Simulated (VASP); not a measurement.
Write the native input for VASP 6.6.1 that does the following.

```yaml
Task: single point
Functional: PBE
Potentials_or_basis: VASP PAW PBE potentials, release 64 (Si, S)
Cutoff: 520 eV
k_mesh: 12 × 12 × 4
Occupations: gaussian, width 0.1 eV
Spin: no spin polarisation
Dipole_correction: no
Further_INCAR_settings: ALGO = Normal; EDIFF = 1e-06; NBANDS = 23
```

The structure of Si2S lies in POSCAR:

```
Si2S
1.0
    3.4237037937      0.0000000000      0.0000000000
   -1.7118518969      2.9650144604      0.0000000000
    0.0000000000      0.0000000000      9.6185800881
Si S
4 2
Direct
    0.6666666667      0.3333333333      0.9269683633
    0.3333333333      0.6666666667      0.4269683633
    0.6666666667      0.3333333333      0.5730316367
    0.3333333333      0.6666666667      0.0730316367
    0.0000000000      0.0000000000      0.7500000000
    0.0000000000      0.0000000000      0.2500000000
```

The input as run:

INCAR

```
SYSTEM = Si2S
PREC = Accurate
ENCUT = 520
EDIFF = 1E-6
ISMEAR = 0
SIGMA = 0.1
LREAL = .False.
LASPH = .True.
NELM = 80
ALGO = Normal
ISIF = 2
LWAVE = .False.
LCHARG = .False.
GGA = PE
NBANDS = 23
```

KPOINTS

```
Automatic mesh
0
Gamma
  12 12 4
  0 0 0
```

Potentials or basis: VASP PAW PBE potentials, release 64 (Si, S).

The run is started by

```bash
$ cat potpaw_PBE.64/Si/POTCAR potpaw_PBE.64/S/POTCAR > POTCAR
$ mpirun -np 1 vasp_std > vasp.out
```

Results of the run:

```yaml
Pressure: 0.0 GPa
Largest_force: 0.014 eV/Å
Band_gap_on_the_k_mesh: zero (band 14 reaches 9.60 eV, above the bottom of band 15 at 6.73 eV)
```

Wall time 51 s on 1 thread of Intel(R) Xeon(R) 6975P-C (Granite Rapids), on a shared host, peak memory 0.27 GiB.
